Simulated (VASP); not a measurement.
# Pt (Im-3m) in VASP: density of states with PBE

Aim: the density of states of Pt with PBE.

Program: VASP 6.6.1. These are calculated values, not measurements. Logs are shortened: lines on timing, memory, paths and dates and some standing lists are left out, and cuts for length are marked.

**1. The cell of the first run**

Symmetry: Im-3m, No. 229, cubic system. The conventional cell has a = 3.163 Å, b = 3.163 Å, c = 3.163 Å, α = 90.00°, β = 90.00°, γ = 90.00°. Pt (site symmetry m-3m) has 14 Pt at 2.74 to 3.16 Å within 3.6 Å.

**2. Density of states, PBE**

Input file POSCAR:

```
Pt
1.0
   -1.5813260703      1.5813260703      1.5813260703
    1.5813260703     -1.5813260703      1.5813260703
    1.5813260703      1.5813260703     -1.5813260703
Pt
1
Direct
    0.0000000000      0.0000000000      0.0000000000
```

Input file INCAR.step1:

```
PREC     = Accurate       # precision mode
ENCUT    = 520            # plane-wave cutoff, eV
EDIFF    = 1E-7           # SCF threshold, eV
ISMEAR   = -1             # smearing method
SIGMA    = 0.05           # smearing width, eV
LREAL    = F              # projectors in reciprocal space
LASPH    = T              # aspherical terms in the spheres
NELM     = 100            # most SCF steps
ALGO     = Normal         # electronic algorithm
ISIF     = 2              # what is computed and relaxed
LWAVE    = F              # write WAVECAR
LCHARG   = T              # write CHGCAR
LMAXMIX  = 4              # l up to which the mixer works
GGA      = PE             # functional
NBANDS   = 11             # bands
```

Input file KPOINTS.step1:

```
regular mesh
0
Gamma
  15 15 15
```

Input file INCAR.step2:

```
PREC     = Accurate       # precision mode
ENCUT    = 520            # plane-wave cutoff, eV
EDIFF    = 1E-7           # SCF threshold, eV
ISMEAR   = -5             # smearing method
SIGMA    = 0.05           # smearing width, eV
LREAL    = F              # projectors in reciprocal space
LASPH    = T              # aspherical terms in the spheres
NELM     = 100            # most SCF steps
ALGO     = Normal         # electronic algorithm
ISIF     = 2              # what is computed and relaxed
LWAVE    = F              # write WAVECAR
LCHARG   = F              # write CHGCAR
LMAXMIX  = 4              # l up to which the mixer works
GGA      = PE             # functional
LORBIT   = 11             # projections on sites
NBANDS   = 11             # bands
NEDOS    = 1001           # points of the DOS
ICHARG   = 11             # starting density
```

Input file KPOINTS.step2:

```
regular mesh
0
Gamma
  23 23 23
```

Potentials or basis: VASP PAW PBE potentials, release 64 (Pt).

Run with:

```console
cat potpaw_PBE.64/Pt/POTCAR > POTCAR
cp INCAR.step1 INCAR
cp KPOINTS.step1 KPOINTS
mpirun -np 1 vasp_std > vasp.out
cp INCAR.step2 INCAR
cp KPOINTS.step2 KPOINTS
mpirun -np 1 vasp_std > vasp.out
```

OUTCAR:

```text
PREC = Accurate
   ENCUT = 520
   EDIFF = 1E-7
   ISMEAR = -5
   LREAL = F
   LASPH = T
   NELM = 100
   ISIF = 2
   GGA = PE
   LORBIT = 11
   ICHARG = 11

 ion  position               nearest neighbor table
   1  0.000  0.000  0.000-

  LATTYP: Found a body centered cubic cell.
 ALAT       =     3.1626521406

  Lattice vectors:

 A1 = (  -1.5813260703,   1.5813260703,   1.5813260703)
 A2 = (   1.5813260703,  -1.5813260703,   1.5813260703)
 A3 = (   1.5813260703,   1.5813260703,  -1.5813260703)

Analysis of symmetry for initial positions (statically):
=====================================================================
 Subroutine PRICEL returns:
 Original cell was already a primitive cell.

 Routine SETGRP: Setting up the symmetry group for a
 body centered cubic supercell.

 Subroutine GETGRP returns: Found 48 space group operations
 (whereof 48 operations were pure point group operations)
 out of a pool of 48 trial point group operations.

The static configuration has the point symmetry O_h .

Analysis of symmetry for dynamics (positions and initial velocities):
=====================================================================
 Subroutine PRICEL returns:
 Original cell was already a primitive cell.

 Routine SETGRP: Setting up the symmetry group for a
 body centered cubic supercell.

 Subroutine GETGRP returns: Found 48 space group operations
 (whereof 48 operations were pure point group operations)
 out of a pool of 48 trial point group operations.

The dynamic configuration has the point symmetry O_h .

 Subroutine INISYM returns: Found 48 space group operations
 (whereof 48 operations are pure point group operations),
 and found     1 'primitive' translations

----------------------------------------------------------------------------------------

                                     Primitive cell

  volume of cell :      15.8170

  direct lattice vectors                    reciprocal lattice vectors
    -1.581326070  1.581326070  1.581326070     0.000000000  0.316190322  0.316190322
     1.581326070 -1.581326070  1.581326070     0.316190322  0.000000000  0.316190322
     1.581326070  1.581326070 -1.581326070     0.316190322  0.316190322  0.000000000

  length of vectors
     2.738937097  2.738937097  2.738937097     0.447160642  0.447160642  0.447160642

  position of ions in fractional coordinates (direct lattice)
     0.000000000  0.000000000  0.000000000

  ion indices of the primitive-cell ions
   primitive index   ion index
                 1           1

----------------------------------------------------------------------------------------

 KPOINTS: regular mesh

Automatic generation of k-mesh.
 Grid dimensions read from file:
 generate k-points for:   23   23   23

 Generating k-lattice:

  Cartesian coordinates                     Fractional coordinates (reciprocal lattice)
     0.000000000  0.013747405  0.013747405     0.043478261  0.000000000  0.000000000
     0.013747405  0.000000000  0.013747405     0.000000000  0.043478261  0.000000000
     0.013747405  0.013747405  0.000000000     0.000000000  0.000000000  0.043478261

  Length of vectors
     0.019441767  0.019441767  0.019441767

  Shift w.r.t. Gamma in fractional coordinates (k-lattice)
     0.000000000  0.000000000  0.000000000

 TETIRR: Found  14515 inequivalent tetrahedra from    73002

 Subroutine IBZKPT returns following result:
 ===========================================

 Found    364 irreducible k-points:

 Following reciprocal coordinates:
            Coordinates               Weight
  0.000000  0.000000  0.000000      1.000000
  0.043478  0.000000  0.000000     12.000000
  0.086957  0.000000  0.000000     12.000000
  0.130435  0.000000  0.000000     12.000000
  0.173913  0.000000  0.000000     12.000000
  0.217391  0.000000  0.000000     12.000000
[... 16 lines left out ...]
  0.478261  0.043478  0.000000     24.000000
  0.086957  0.086957  0.000000     24.000000
 [... further k-points ...]
   k-points           NKPTS =    364   k-points in BZ     NKDIM =    364   number of bands    NBANDS=     11
   number of dos      NEDOS =   1001   number of ions     NIONS =      1
   total plane-waves  NPLWV =   8000
   dimension x,y,z NGX =    20 NGY =   20 NGZ =   20
   dimension x,y,z NGXF=    40 NGYF=   40 NGZF=   40
   ions per type =               1
   NGX,Y,Z   is equivalent  to a cutoff of  12.14, 12.14, 12.14 a.u.
   NGXF,Y,Z  is equivalent  to a cutoff of  24.28, 24.28, 24.28 a.u.
 SYSTEM =  unknown system
   PREC   = accura    normal or accurate (medium, high low for compatibility)
   ISTART =      0    job   : 0-new  1-cont  2-samecut
   ICHARG =     11    charge: 1-file 2-atom 10-const
   ISPIN  =      1    spin polarized calculation?
   LNONCOLLINEAR =      F non collinear calculations
   LSORBIT =      F    spin-orbit coupling
   LASPH  =      T    aspherical Exc in radial PAW
   ENCUT  =  520.0 eV  38.22 Ry    6.18 a.u.   5.09  5.09  5.09*2*pi/ulx,y,z
   NELM   =    100;   NELMIN=  2; NELMDL=  0     # of ELM steps
   EDIFF  = 0.1E-06   stopping-criterion for ELM
   LREAL  =      F    real-space projection
   EDIFFG = 0.1E-05   stopping-criterion for IOM
   NSW    =      0    number of steps for IOM
   IBRION =     -1    ionic relax: 0-MD 1-quasi-New 2-CG
   NFREE  =      0    steps in history (QN), initial steepest desc. (CG)
   ISIF   =      2    stress and relaxation
   ISYM   =      2    0-nonsym 1-usesym 2-fastsym
   POTIM  = 0.5000    time-step for ionic-motion
   TEBEG  =    0.0;   TEEND  =   0.0 temperature during run
   PSTRESS=    0.0 pullay stress
   NELECT =      10.0000    total number of electrons
   NUPDOWN=      -1.0000    fix difference up-down
   EMIN   =  10.00;   EMAX   =-10.00  energy-range for DOS
   EFERMI =   0.00;   METHOD = LEGACY
   ISMEAR =    -5;   SIGMA  =   0.05  broadening in eV -4-tet -1-fermi 0-gaus
   EFERMI_NEDOS =   21; number of points for ismear=-14 and -15
   IALGO  =     38    algorithm
   IMIX   =      4    mixing-type and parameters
     AMIX     =   0.40;   BMIX     =  1.00
     AMIX_MAG =   1.60;   BMIX_MAG =  1.00
  volume/ion in A,a.u.               =      15.82       106.74
  Fermi-wavevector in a.u.,A,eV,Ry     =   1.405077  2.655210 26.861178  1.974241
  Thomas-Fermi vector in A             =   2.527574
   LORBIT       =     11    0 simple, 1 ext, 2 COOP (PROOUT), +10 PAW based schemes
   GGA     = PE    functional components
   LHFCALC =     F    Hartree Fock is set to
   AEXX    =    0.0000 exact exchange contribution
   IVDW    =     0    specifies the selected vdW correction
   LEPSILON=     F    determine dielectric tensor
   LRPA    =     F    only Hartree local field effects (RPA)
 non-spin polarized calculation
 Fermi weights with tetrahedron method with Bloechl corrections
  energy-cutoff  :      520.00
  volume of cell :       15.82
 maximum number of plane-waves:       440

 number of electron       9.9999999 magnetization

 Free energy of the ion-electron system (eV)
  ---------------------------------------------------
  ext. energy  EPLUGINS =         0.00000000
  ---------------------------------------------------
  free energy    TOTEN  =        -6.00305460 eV

  energy without entropy =       -6.00305460  energy(sigma->0) =       -6.00305460

 E-fermi :  10.1804     XC(G=0): -13.1975

 val. band max:       10.2379000387   @ k =  -0.4348  -0.4348   0.3043
 cond. band min:      10.1514342259   @ k =  -0.3913   0.3913   0.3913
 fundamental gap:     -0.0864658128
 Fermi energy:        10.1803501957

 k-point     1 :       0.0000    0.0000    0.0000
  band No.  band energies     occupation
      1       0.6953      2.00000
      2       6.7056      2.00000
      3       6.7056      2.00000
      4       6.7056      2.00000
      5       9.1843      2.00000
      6       9.1843      2.00000
      7      27.2800      0.00000
      8      27.2800      0.00000
      9      27.2800      0.00000
     10      37.3060      0.00000
     11      37.3266      0.00000

 k-point     2 :       0.0435    0.0000    0.0000
  band No.  band energies     occupation
      1       0.7725      2.00000
      2       6.6752      2.00000
      3       6.7060      2.00000
      4       6.7672      2.00000
      5       9.1439      2.00000
      6       9.1862      2.00000
      7      27.3187      0.00000
      8      27.3461      0.00000
      9      27.3933      0.00000
     10      35.8379      0.00000
     11      36.3286      0.00000

 k-point     3 :       0.0870    0.0000    0.0000
  band No.  band energies     occupation
      1       1.0006      2.00000
      2       6.5874      2.00000
      3       6.7039      2.00000
      4       6.9501      2.00000
      5       9.0379      2.00000
      6       9.1927      2.00000
      7      27.4038      0.00000
      8      27.4871      0.00000
      9      27.7283      0.00000
     10      34.4313      0.00000
     11      34.8996      0.00000

 k-point     4 :       0.1304    0.0000    0.0000
  band No.  band energies     occupation
      1       1.3670      2.00000
      2       6.4515      2.00000
      3       6.6931      2.00000
      4       7.2490      2.00000
      5       8.9059      2.00000
      6       9.2054      2.00000
      7      27.4328      0.00000
      8      27.5016      0.00000
      9      28.2704      0.00000
     10      33.3792      0.00000
     11      33.5219      0.00000

 k-point     5 :       0.1739    0.0000    0.0000
  band No.  band energies     occupation
      1       1.8464      2.00000
      2       6.2811      2.00000
      3       6.6751      2.00000
      4       7.6549      2.00000
      5       8.7972      2.00000
      6       9.2263      2.00000
      7      27.0261      0.00000
      8      27.2434      0.00000
      9      28.9967      0.00000
     10      32.6482      0.00000
     11      32.8635      0.00000
[... 211 lines left out ...]
 k-point    21 :       0.3913    0.0435   -0.0000
  band No.  band energies     occupation
      1       3.6947      2.00000
      2       5.3926      2.00000
      3       8.5992      2.00000
      4       9.1783      2.00000
      5       9.6454      2.05592
      6      10.9734     -0.00653
      7      18.1706      0.00000
      8      23.8697      0.00000
      9      26.6570      0.00000
     10      34.0658      0.00000
     11      34.4553      0.00000

 k-point    22 :       0.4348    0.0435    0.0000
  band No.  band energies     occupation
      1       3.6847      2.00000
      2       5.3257      2.00000
      3       8.9163      2.00000
      4       9.2799      2.00000
      5      10.0523      1.53795
      6      11.4297      0.00000
      7      16.9394      0.00000
      8      23.5766      0.00000
      9      26.0480      0.00000
     10      34.1950      0.00000
     11      34.8685      0.00000

 k-point    23 :       0.4783    0.0435    0.0000
  band No.  band energies     occupation
      1       3.6771      2.00000
      2       5.3030      2.00000
      3       8.9935      2.00000
      4       9.3000      2.00000
      5      10.2841      0.59477
      6      11.6334      0.00000
      7      16.4366      0.00000
      8      23.4772      0.00000
      9      25.8349      0.00000
     10      34.1643      0.00000
     11      35.0130      0.00000

 k-point    24 :       0.0870    0.0870    0.0000
  band No.  band energies     occupation
      1       1.5815      2.00000
      2       6.4521      2.00000
      3       6.5621      2.00000
      4       7.4746      2.00000
      5       8.8124      2.00000
      6       9.2434      2.00000
      7      27.3558      0.00000
      8      27.7884      0.00000
      9      28.2002      0.00000
     10      32.1799      0.00000
     11      33.7983      0.00000

 [... further k-points ...]
[... 5 lines left out ...]
  --------------------------------------------------------------------------------------
  -------------------------------------------------------------------------------------
  Total       -0.0101974     -0.0101974     -0.0101974      0.0000000      0.0000000     -0.0000000
  in kB       -1.0329397     -1.0329397     -1.0329397      0.0000000      0.0000000     -0.0000000
  external PRESSURE =      -1.0329397 kB  Pullay stress =       0.0000000 kB

 VOLUME and BASIS-vectors are now :
 -----------------------------------------------------------------------------
  energy-cutoff  :      520.00
  volume of cell :       15.82
      direct lattice vectors                 reciprocal lattice vectors
    -1.581326070  1.581326070  1.581326070     0.000000000  0.316190322  0.316190322
     1.581326070 -1.581326070  1.581326070     0.316190322  0.000000000  0.316190322
     1.581326070  1.581326070 -1.581326070     0.316190322  0.316190322  0.000000000

 POSITION                                       TOTAL-FORCE (eV/Angst)
 -----------------------------------------------------------------------------------
      0.00000      0.00000      0.00000         0.000000     -0.000000      0.000000
 -----------------------------------------------------------------------------------
    total drift:                                0.000000     -0.000000      0.000000

  FREE ENERGIE OF THE ION-ELECTRON SYSTEM (eV)
  ---------------------------------------------------
  free  energy   TOTEN  =        -6.0030546011 eV

  energy  without entropy=       -6.0030546011  energy(sigma->0) =       -6.00305460

 total charge

# of ion       s       p       d       tot
------------------------------------------
    1        0.621   0.533   8.044   9.198
```

It took 75 s on 1 thread of Intel Xeon Platinum 8375C at 2.90GHz (Ice Lake), shared host; peak memory 0.2 GiB.

What came out:

| Property | Result |
| --- | --- |
| Valence electrons inside the program's atomic spheres | Pt 9.20 |

Caveat: spin-orbit coupling is left out, which moves the levels of the heavy elements; tetrahedron occupations give inexact forces and stress in metals.
